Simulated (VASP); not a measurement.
# Si21H11F3 in VASP: a series of runs, part 2 of 2

VASP 6.6.1. The steps go on from the part before.

### Step 4. Single point, PBE

INCAR reads:

```
PREC = Accurate
ENCUT = 520
EDIFF = 1E-6
ISMEAR = -1
SIGMA = 0.05
LREAL = Auto
LASPH = True
NELM = 120
ALGO = Normal
ISIF = 2
LWAVE = False
LCHARG = True
GGA = PE
LELF = True
LVHAR = True
NBANDS = 81
GGA_COMPAT = False
NELMDL = -8
```

KPOINTS reads:

```
regular mesh
0
Gamma
  1 1 1
```

POSCAR reads:

```
Si21H11F3
1.0
    7.6791800000      0.0000000000      0.0000000000
    0.0000000000      7.6791800000      0.0000000000
    0.0000000000      0.0000000000     20.5543620000
H Si F
11 21 3
Direct
    0.4093926695      0.0000000000      0.0486514736
    0.0906086327      0.0000000000      0.0486514736
    0.9093939718      0.0000000000      0.0486514736
    0.5906099349      0.0000000000      0.0486514736
    0.4093926695      0.5000013022      0.0486514736
    0.0906086327      0.5000013022      0.0486514736
    0.9093939718      0.5000013022      0.0486514736
    0.5906099349      0.5000013022      0.0486514736
    0.7502754200      0.0204709357      0.4161938960
    0.2500006511      0.4650496537      0.4137078057
    0.7500279978      0.4861977451      0.4122725872
    0.2500006511      0.0000000000      0.0907593240
    0.7500019533      0.0000000000      0.0907593240
    0.2500006511      0.5000013022      0.0907593240
    0.7500019533      0.5000013022      0.0907593240
    0.2500136733      0.2490370066      0.1514763630
    0.7499889311      0.2520451402      0.1499973582
    0.2500136733      0.7508874645      0.1592460034
    0.7499889311      0.7488169310      0.1583362208
    0.0001823111      0.2493104733      0.2106998018
    0.4998189911      0.2492323399      0.2107289927
   -0.0024221336      0.7474105308      0.2250227956
    0.5024234358      0.7474235530      0.2250373911
   -0.0082821343      0.0162777797      0.2844359752
    0.5082183254      0.0162387130      0.2844992221
   -0.0028909337      0.4799861444      0.2858857891
    0.5028922359      0.4799731221      0.2858857891
    0.2499485622      0.1116395240      0.3164972963
    0.7500279978      0.0935907219      0.3460627968
    0.2500006511      0.4189119151      0.3410760207
    0.7500019533      0.4104214252      0.3426961148
    0.7535960871      0.0396526712      0.5802563952
    0.8750934345      0.2014147344      0.5950513083
    0.5522985527      0.0636786740      0.5945307376
    0.8327191184     -0.1469297503      0.5944918164
```

Potentials or basis: VASP PAW PBE potentials, release 64 (H, Si, F).

Launch:

```bash
cat potpaw_PBE.64/H/POTCAR potpaw_PBE.64/Si/POTCAR potpaw_PBE.64/F/POTCAR > POTCAR
mpirun -np 1 vasp_gam > vasp.out
```

OUTCAR:

```text
PREC = Accurate
   ENCUT = 520
   EDIFF = 1E-6
   ISMEAR = -1
   LREAL = Auto
   LASPH = True
   NELM = 120
   ISIF = 2
   GGA = PE
   NELMDL = -8

 ion  position               nearest neighbor table
   1  0.409  0.000  0.049-  12 1.50
   2  0.091  0.000  0.049-  12 1.50
   3  0.909  0.000  0.049-  13 1.50
   4  0.591  0.000  0.049-  13 1.50
   5  0.409  0.500  0.049-  14 1.50
   6  0.091  0.500  0.049-  14 1.50
   7  0.909  0.500  0.049-  15 1.50
   8  0.591  0.500  0.049-  15 1.50
   9  0.750  0.020  0.416-  29 1.55
  10  0.250  0.465  0.414-  30 1.53
  11  0.750  0.486  0.412-  31 1.54
  12  0.250  0.000  0.091-   1 1.50   2 1.50  16 2.28  18 2.38
  13  0.750  0.000  0.091-   4 1.50   3 1.50  17 2.29  19 2.38
  14  0.250  0.500  0.091-   5 1.50   6 1.50  16 2.30  18 2.39
  15  0.750  0.500  0.091-   8 1.50   7 1.50  17 2.26  19 2.36
  16  0.250  0.249  0.151-  20 2.27  21 2.27  12 2.28  14 2.30
  17  0.750  0.252  0.150-  15 2.26  13 2.29  20 2.29  21 2.29
  18  0.250  0.751  0.159-  22 2.36  23 2.36  12 2.38  14 2.39
  19  0.750  0.749  0.158-  22 2.34  23 2.34  15 2.36  13 2.38
  20  0.000  0.249  0.211-  16 2.27  17 2.29  24 2.35  26 2.35  28 3.09
  21  0.500  0.249  0.211-  16 2.27  17 2.29  25 2.35  27 2.35  28 3.09
  22  0.998  0.747  0.225-  19 2.34  18 2.36  24 2.40  26 2.40
  23  0.502  0.747  0.225-  19 2.34  18 2.36  25 2.40  27 2.40
  24  0.992  0.016  0.284-  28 2.21  29 2.32  20 2.35  22 2.40
  25  0.508  0.016  0.284-  28 2.21  29 2.32  21 2.35  23 2.40
  26  0.997  0.480  0.286-  31 2.29  30 2.30  20 2.35  22 2.40
  27  0.503  0.480  0.286-  31 2.29  30 2.30  21 2.35  23 2.40
  28  0.250  0.112  0.316-  25 2.21  24 2.21  30 2.41  21 3.09  20 3.09
  29  0.750  0.094  0.346-   9 1.55  24 2.32  25 2.32  31 2.43
  30  0.250  0.419  0.341-  10 1.53  27 2.30  26 2.30  28 2.41
  31  0.750  0.410  0.343-  11 1.54  27 2.29  26 2.29  29 2.43
  32  0.754  0.040  0.580-  33 1.58  35 1.58  34 1.58
  33  0.875  0.201  0.595-  32 1.58
  34  0.552  0.064  0.595-  32 1.58
  35  0.833  0.853  0.594-  32 1.58

  LATTYP: Found a simple tetragonal cell.
[... 201 lines left out ...]
   LORBIT       =      0    0 simple, 1 ext, 2 COOP (PROOUT), +10 PAW based schemes
   GGA     = PE    functional components
   LHFCALC =     F    Hartree Fock is set to
   AEXX    =    0.0000 exact exchange contribution
   IVDW    =     0    specifies the selected vdW correction
   LEPSILON=     F    determine dielectric tensor
   LRPA    =     F    only Hartree local field effects (RPA)
 non-spin polarized calculation
  energy-cutoff  :      520.00
  volume of cell :     1212.09
 maximum number of plane-waves:     16311
 NGX is ok and might be reduce to    60
   NGX = 29   NGY = 29   NGZ = 77

 number of electron     116.0000006 magnetization

 Free energy of the ion-electron system (eV)
  ---------------------------------------------------
  ext. energy  EPLUGINS =         0.00000000
  ---------------------------------------------------
  free energy    TOTEN  =      -154.02813632 eV

  energy without entropy =     -153.93140110  energy(sigma->0) =     -153.97976871

 E-fermi :  -0.5803     XC(G=0):  -4.7274

 val. band max:       -0.6534002178   @ k =   0.0000   0.0000   0.0000
 cond. band min:      -0.5072580371   @ k =   0.0000   0.0000   0.0000
 fundamental gap:      0.1461421808
 Fermi energy:        -0.5803291325

 k-point     1 :       0.0000    0.0000    0.0000
  band No.  band energies     occupation
      1     -27.2417      2.00000
      2     -26.6961      2.00000
      3     -26.6925      2.00000
      4     -12.4904      2.00000
      5     -11.2972      2.00000
      6     -10.7300      2.00000
[... 62 lines left out ...]
     69       1.7342      0.00000
     70       1.9972      0.00000
 [bands above 70 left out]

------------------------ aborting loop because EDIFF is reached ----------------------------------------

  FORCE on cell =-STRESS in cart. coord.  units (eV):
  Direction    XX          YY          ZZ          XY          YZ          ZX
  --------------------------------------------------------------------------------------
  -------------------------------------------------------------------------------------
  Total       45.6954465     12.4003496     -2.2369272      0.0026632     -1.2022064      0.0005225
  in kB       60.4017904     16.3912025     -2.9568463      0.0035203     -1.5891172      0.0006906
  external PRESSURE =      24.6120489 kB  Pullay stress =       0.0000000 kB

 VOLUME and BASIS-vectors are now :
 -----------------------------------------------------------------------------
  energy-cutoff  :      520.00
  volume of cell :     1212.09
      direct lattice vectors                 reciprocal lattice vectors
     7.679180000  0.000000000  0.000000000     0.130222237  0.000000000  0.000000000
     0.000000000  7.679180000  0.000000000     0.000000000  0.130222237  0.000000000
     0.000000000  0.000000000 20.554362000     0.000000000  0.000000000  0.048651474

 POSITION                                       TOTAL-FORCE (eV/Angst)
 -----------------------------------------------------------------------------------
      3.14380      0.00000      1.00000        -0.921522     -0.089253      0.094588
      0.69580      0.00000      1.00000         0.921545     -0.089286      0.094599
      6.98340      0.00000      1.00000        -0.927415     -0.092649      0.084030
      4.53540      0.00000      1.00000         0.927387     -0.092583      0.084011
      3.14380      3.83960      1.00000        -0.924136      0.092652      0.097991
      0.69580      3.83960      1.00000         0.924357      0.092436      0.098355
[... 27 lines left out ...]
      4.24120      0.48900     12.22020        -0.682276      0.078760      1.046792
      6.39460      6.55088     12.21940         0.262199     -0.640068      1.047449
 -----------------------------------------------------------------------------------
    total drift:                               -0.000231     -0.010085     -0.007163

  FREE ENERGIE OF THE ION-ELECTRON SYSTEM (eV)
  ---------------------------------------------------
  free  energy   TOTEN  =      -154.0281363249 eV

  energy  without entropy=     -153.9314011018  energy(sigma->0) =     -153.97976871
```

It took 10 min on 1 thread of Intel Xeon 8259CL, shared host; peak memory 0.99 GiB.

What came out:

* Free energy: -154.0281 eV
* Largest force: 3.300 eV/Å

Forces on the atoms (eV/Å):
```
H   -0.922 -0.089  0.095
H    0.922 -0.089  0.095
H   -0.927 -0.093  0.084
H    0.927 -0.093  0.084
H   -0.924  0.093  0.098
H    0.924  0.092  0.098
H   -0.941  0.071  0.070
H    0.941  0.071  0.070
H    0.000  0.229 -0.419
H    0.000 -0.204 -0.484
H    0.000 -0.288 -0.531
Si   0.000 -0.469 -0.285
Si   0.000 -0.366 -0.370
Si   0.001  0.393 -0.168
Si  -0.001  0.608 -0.522
Si   0.001  0.066 -0.017
Si   0.000 -0.309  0.250
Si  -0.001 -0.036 -0.009
Si   0.001  0.059 -0.083
Si  -0.044  0.225  0.514
Si   0.043  0.227  0.512
Si   0.029 -0.006  0.407
Si  -0.029 -0.007  0.407
Si  -0.144 -1.083 -0.422
Si   0.144 -1.083 -0.423
Si   0.084  0.904 -0.722
Si  -0.083  0.903 -0.722
Si   0.001  0.753  0.441
Si   0.000  0.106  0.659
Si   0.000 -0.517  0.459
Si   0.000 -0.070  0.982
Si   0.009  0.012 -3.300
F    0.410  0.553  1.056
F   -0.682  0.079  1.047
F    0.262 -0.640  1.047
```

Caveat: the k points lie up to 0.82 Å⁻¹ apart, too coarse for converged energies, forces and pressures; there is no dipole correction, which matters where the two faces differ.

### Step 5. Summary

| cell | largest force (eV/Å) |
| --- | --- |
| as given, atomic positions A | 2.31 |
| as given, atomic positions B | 1.39 |
| as given, atomic positions C | 3.30 |

Alike in all rows: task single point; level PBE; potentials or basis VASP PAW PBE potentials, release 64 (H, Si, F); no spin polarisation; k mesh 1 × 1 × 1; cutoff (eV) 520; smearing fermi-dirac 0.05 eV.

Caveats: all runs use coarse meshes; there is no dipole correction, which matters where the two faces differ.

Absolute energies hang on the potentials; compare differences alone.
